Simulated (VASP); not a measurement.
Wanted: the native input for a VASP 6.6.1 run.

| Item | Value |
| --- | --- |
| Task | single point |
| Functional | PBE |
| Potentials or basis | VASP PAW PBE potentials, release 64 (Sn_d, As) |
| Cutoff | 500 eV |
| k mesh | 4 × 4 × 3 |
| Occupations | gaussian, width 0.2 eV |
| Spin | no spin polarisation |
| Dipole correction | no |
| Further INCAR settings | ALGO = Normal; EDIFF = 1e-06; NBANDS = 34 |

The structure of Sn3As2 lies in POSCAR:

```
Sn3As2
1.0
    4.5699239982      0.0000000000      0.0000000000
    0.0000000000      4.5699239982      0.0000000000
    0.0000000000      0.0000000000      7.2950702494
Sn As
3 2
Direct
    0.5000000000      0.0000000000      0.9738697147
    0.0000000000      0.5000000000      0.9738697147
    0.0000000000      0.0000000000      0.3432792696
    0.0000000000      0.0000000000      0.7243972452
    0.5000000000      0.5000000000      0.2545839759
```

The cell was generated, and may not be a known phase.

One way to write it, as run:

INCAR

```
SYSTEM = Sn3As2
  PREC = Accurate
  ENCUT = 500
  EDIFF = 1E-6
  ISMEAR = 0
  SIGMA = 0.2
  LREAL = .FALSE.
  LASPH = .TRUE.
  NELM = 120
  ALGO = Normal
  ISIF = 2
  LWAVE = .FALSE.
  LCHARG = .FALSE.
  GGA = PE
  NBANDS = 34
  GGA_COMPAT = .FALSE.
```

KPOINTS

```
Automatic mesh
0
G
  4 4 3
  0 0 0
```

Potentials or basis: VASP PAW PBE potentials, release 64 (Sn_d, As).

The run is started by

```console
$ cat potpaw_PBE.64/Sn_d/POTCAR potpaw_PBE.64/As/POTCAR > POTCAR
$ mpirun -np 1 vasp_std > vasp.out
```

Results of the run:

```yaml
Pressure: 0.3 GPa
Largest_force: 0.014 eV/Å
Band_gap_on_the_k_mesh: zero (bands 26 and 27 overlap by 0.54 eV)
```

Caveat: spin-orbit coupling is left out, which moves the levels of the heavy elements.

Run time: 93 s on 1 thread of Intel(R) Xeon(R) Processor (Emerald Rapids), with other jobs on the host, peak memory 0.26 GiB.
